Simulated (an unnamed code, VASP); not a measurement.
## Two plane-wave programs on EuZn3

Contents of INCAR:

```
PREC = Accurate
ENCUT = 520
EDIFF = 1E-6
ISMEAR = 0
SIGMA = 0.05
LREAL = False
LASPH = True
NELM = 150
ALGO = Fast
ISIF = 2
LWAVE = False
LCHARG = True
ISPIN = 2
MAGMOM = 7.62 0.07 0.07 0.07
LORBIT = 11
LMAXMIX = 6
LDAU = True
LDAUTYPE = 2
LDAUL = 3 -1
LDAUU = 6 0
LDAUJ = 0 0
LDAUPRINT = 1
GGA = PE
LELF = True
LVHAR = True
NBANDS = 38
```

KPOINTS

```
Automatic mesh
0
Gamma
  6 6 6
```

The input POSCAR:

```
EuZn3
1.0
    4.3897461024      0.0000000000      0.0000000000
    0.0000000000      4.3897461024      0.0000000000
    0.0000000000      0.0000000000      4.3897461024
Eu Zn
1 3
Direct
    0.0000000000      0.0000000000      0.0000000000
    0.0000000000      0.5000000000      0.5000000000
    0.5000000000      0.5000000000      0.0000000000
    0.5000000000      0.0000000000      0.5000000000
```

Input for the unnamed code:

```yaml
crystal:
  lattice:
    - [4.3897461024, 0.0, 0.0]
    - [0.0, 4.3897461024, 0.0]
    - [0.0, 0.0, 4.3897461024]
  atoms:
    - { symbol: Eu, position: [0.0, 0.0, 0.0], spin: 7.63 }
    - { symbol: Zn, position: [0.0, 0.5, 0.5] }
    - { symbol: Zn, position: [0.5, 0.5, 0.0] }
    - { symbol: Zn, position: [0.5, 0.0, 0.5] }
basis:
  ecutwfc: 420
  ecutrho_ratio: 4
kpoints:
  mp_grid: { grid: [6, 6, 6] }
hamiltonian:
  xc: pbe
  hubbard:
    sites:
      - { species: Eu, l: f, u_eff: 6.0, starting_ns: start.occupation_matrices }
    ns_hold: { iters: 6 }
scf:
  occupations: { method: gaussian, width: 0.05 }
  lower_state_search: "off"
output:
  forces: true
  stress: true
  eigenvalues: true
  populations: true
  hubbard: { sites: [{ species: Eu, l: f }] }
magnetization:
  spin_polarized: true
```

Alike in both runs: task single point; functional PBE; k mesh 6 × 6 × 6; occupations gaussian, width 0.05 eV; collinear spin; Hubbard terms Eu f U = 6.0 eV.

|  | VASP | unnamed code |
| --- | --- | --- |
| version | VASP 6.6.1 | unnamed code |
| potentials or method | VASP PAW PBE potentials, release 64 (Eu, Zn) | scalar-relativistic, plane waves, PAW |
| plane-wave cutoff (eV) | 520 | 420 |
| valence electrons in the cell | 53 | 53 |

The unnamed code gave:

```
gap on the k mesh at the Fermi level (eV)                     : none
pressure (GPa)                                                : 2.3
net moment per atom (μB)                                      : 1.89
size of the moment on the site where the two differ most (μB) : 6.93
```

Question: What did VASP give for the same quantities?

Answer: gap on the k mesh at the Fermi level (eV): none; pressure (GPa): 2.6; net moment per atom (μB): 1.89; size of the moment on the site where the two differ most (μB): 6.77.

Site moments also hang on the region over which each program counts them. The programs project onto different local orbitals, so the same U acts differently, and such runs can settle in different states. A gap of «none» marks a metal or a gap that the smearing closes. The unnamed code's warnings: filled band counts differ across k points.

Neither program's run includes spin-orbit coupling.

Time and hardware:

- unnamed code: 7.8 s of wall time on 2 threads of an Arm Neoverse V2, started by `dft run input.yaml --threads 2 --pin off --max-ram 2662MiB --backend cpu --events-out ev --progress --plain --runs-dir out`.

Each run was timed once on a host shared with other jobs, which can slow it. A time includes anything else that the run computed. The unnamed code was a development build. These times show the scale of the cost.
